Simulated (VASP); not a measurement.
A run of VASP 6.6.1:

Contents of INCAR:

```
SYSTEM = CO2
PREC = Accurate
ENCUT = 600
EDIFF = 1E-7
ISMEAR = 0
SIGMA = 0.02
LREAL = .False.
LASPH = .True.
NELM = 120
ALGO = Normal
ISIF = 3
LWAVE = .False.
LCHARG = .False.
GGA = PS
IBRION = 2
NSW = 50
EDIFFG = -0.01
GGA_COMPAT = .False.
NELMIN = 4
```

File KPOINTS:

```
Automatic mesh
0
Gamma
  9 9 5
  0 0 0
```

Contents of POSCAR:

```
CO2
1.0
    2.6900000000      0.0000000000      0.0000000000
   -1.3450000000      2.3296083362      0.0000000000
    0.0000000000      0.0000000000      4.3040000000
C O
1 2
Direct
    0.0000000000      0.0000000000      0.0000000000
    0.3333333333      0.6666666667      0.2500000000
    0.6666666667      0.3333333333      0.7500000000
```

Potentials or basis: VASP PAW PBE potentials, release 64 (C, O).

Run with:

```console
$ cat potpaw_PBE.64/C/POTCAR potpaw_PBE.64/O/POTCAR > POTCAR
$ mpirun -np 1 vasp_std > vasp.out
```

Hardware: 1 thread of Intel Xeon 8481C (shared host).

Estimate the wall time of this run.

Wall time 3.5 min on 1 thread of Intel Xeon 8481C (shared host), peak memory 0.17 GiB. Counts: scf iterations 256, k points 50, ion steps 35.
